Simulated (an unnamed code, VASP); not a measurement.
One calculation of NaF, two programs

```xyz
2
Lattice="-0.0232 2.3200 2.3200 2.3200 -0.0232 2.3200 2.2968 2.2968 0.0000" Properties=species:S:1:pos:R:3 pbc="T T T"
Na    0.0000    0.0000    0.0000
F     2.2968    2.2968    2.3200
```

Alike in both runs: task single point; functional PBEsol; k mesh 8 × 8 × 8; occupations fermi-dirac, width 0.05 eV; no spin polarisation.

```csv
,VASP,unnamed code
version,VASP 6.6.1,unnamed code
potentials or method,"VASP PAW PBE potentials, release 64 (Na_pv, F)",unnamed-code PAW
plane-wave cutoff (eV),600,420
valence electrons in the cell,14,16
```

The unnamed code gave:

| Quantity | Value |
| --- | --- |
| gap on the k mesh at the Fermi level (eV) | 6.13 |
| least direct gap on the mesh (eV) | 6.13 |
| pressure (GPa) | -0.3 |
| traceless stress, the component that is largest in VASP (GPa) | 0.54 |

Question: Estimate VASP's values.

Answer: gap on the k mesh at the Fermi level (eV): 6.11; least direct gap on the mesh (eV): 6.11; pressure (GPa): -0.5; traceless stress, the component that is largest in VASP (GPa): 0.54.

VASP's potentials were made for PBE, not for PBEsol. VASP's potentials hold 14 valence electrons a cell and the unnamed code's 16, so a difference there can come from the potentials and not from the codes.

How long it took:

|  | VASP | unnamed code |
| --- | --- | --- |
| wall time | not given | 1.1 s |
| run on | 1 core | 1 thread |
| processor | Intel Xeon 8259CL | Intel Xeon at 2.3 GHz |
| launch command | `mpirun -np 1 vasp_std > vasp.out` | `dft run input.yaml --threads 1 --pin off --max-ram 3584MiB --backend cpu --events-out ev --progress --plain --runs-dir out` |

Each time is that of a single run on a shared host, so it is rough. A time includes anything else that the run computed. The unnamed code was a development build. These times show the scale of the cost.
